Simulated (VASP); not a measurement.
A run of VASP 6.6.1 is set up as follows.

The input INCAR:

```
ALGO = Normal ; EDIFF = 1E-7
EDIFFG = -0.001 ; ENCUT = 500
GGA_COMPAT = False ; IBRION = 2
ISIF = 3 ; ISMEAR = 0
LASPH = True ; LCHARG = False
LREAL = False ; LWAVE = False
NELM = 120 ; NELMIN = 4
NSW = 80 ; PREC = Accurate
PSTRESS = 500.0 ; SIGMA = 0.01
```

File KPOINTS:

```
k-points
0
Gamma
  8 8 8
```

File POSCAR:

```
CdTe
1.0
    0.0000000000      3.2043397041      3.2043397041
    3.2043397041      0.0000000000      3.2043397041
    3.2043397041      3.2043397041      0.0000000000
Cd Te
1 1
Direct
    0.0000000000      0.0000000000      0.0000000000
    0.7500000000      0.7500000000      0.7500000000
```

Potentials or basis: VASP PAW LDA potentials, release 64 (Cd, Te).

Command:

```bash
$ cat potpaw_LDA.64/Cd/POTCAR potpaw_LDA.64/Te/POTCAR > POTCAR
$ mpirun -np 1 vasp_std > vasp.out
```

(1) Predict the band gap on the k mesh.

(2) Predict the relaxed cell.

(3) Predict the space group after relaxing (to 0.1 Å).

## Answers

(1) 1.16 eV (least direct gap 1.88 eV).

(2) a = 3.962 Å, b = 3.962 Å, c = 3.962 Å, α = 60.00°, β = 60.00°, γ = 60.00°.

(3) F-43m (No. 216).

Caveat: the cell is relaxed towards a set pressure, so the run minimises the enthalpy, not the energy; spin-orbit coupling is left out, which moves the levels of the heavy elements.

The LDA cell relaxation behind this (2 atoms in its input) took 7.3 min of wall time on one MPI rank of Intel Xeon 8481C. The host was shared with other jobs.
